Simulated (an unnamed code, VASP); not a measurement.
# Cr: VASP beside the unnamed code

```
Cr
1.0
     2.74971    0.00000    0.00000
    -1.37486    2.38132    0.00000
     0.00000    0.00000    4.46803
Cr
2
Direct
  0.66667 0.33333 0.75000
  0.33333 0.66667 0.25000
```

Change from the starting cell: volume scaled by 1.04.

Alike in both runs: task single point; functional LDA; k mesh 11 × 11 × 6; occupations fermi-dirac, width 0.05 eV; collinear spin.

|  | VASP | unnamed code |
| --- | --- | --- |
| version | VASP 6.6.1 | unnamed code |
| potentials or method | VASP PAW LDA potentials, release 64 (Cr_pv), cutoff 520 eV | all-electron LAPW, scalar-relativistic |

The unnamed code gave:

```
gap on the k mesh at the Fermi level (eV)                     : none
pressure (GPa)                                                : -40.4
traceless stress, the component that is largest in VASP (GPa) : 2.75
net moment per atom (μB)                                      : 0.79
size of the moment on the site where the two differ most (μB) : 0.76
```

Problem. What did VASP give for the same quantities?

Solution. gap on the k mesh at the Fermi level (eV): none; pressure (GPa): -40.8; traceless stress, the component that is largest in VASP (GPa): 3.42; net moment per atom (μB): 0.64; size of the moment on the site where the two differ most (μB): 0.59.

The net moments are unlike, so the other rows may belong to different states. LDA's correlation is that of Perdew and Zunger in VASP and of Perdew and Wang (1992) in the unnamed code. Site moments also hang on the region over which each program counts them. A gap of «none» marks a metal or a gap that the smearing closes. Both programs put the cell under strong tension, so it lies far from rest at this level. The unnamed code ran all-electron here, and VASP with PAW potentials.

Noted on VASP's run: the cell as given lies far from equilibrium.

Time and hardware:

- unnamed code: 53 s of wall time on 2 threads of an Arm Neoverse V1, started by `dft run input.yaml --threads 2 --pin off --max-ram 6144MiB --backend cpu --events-out ev --progress --plain --runs-dir out`.

Each run was timed once on a host shared with other jobs, which can slow it. A time includes anything else that the run computed. The unnamed code was a development build.
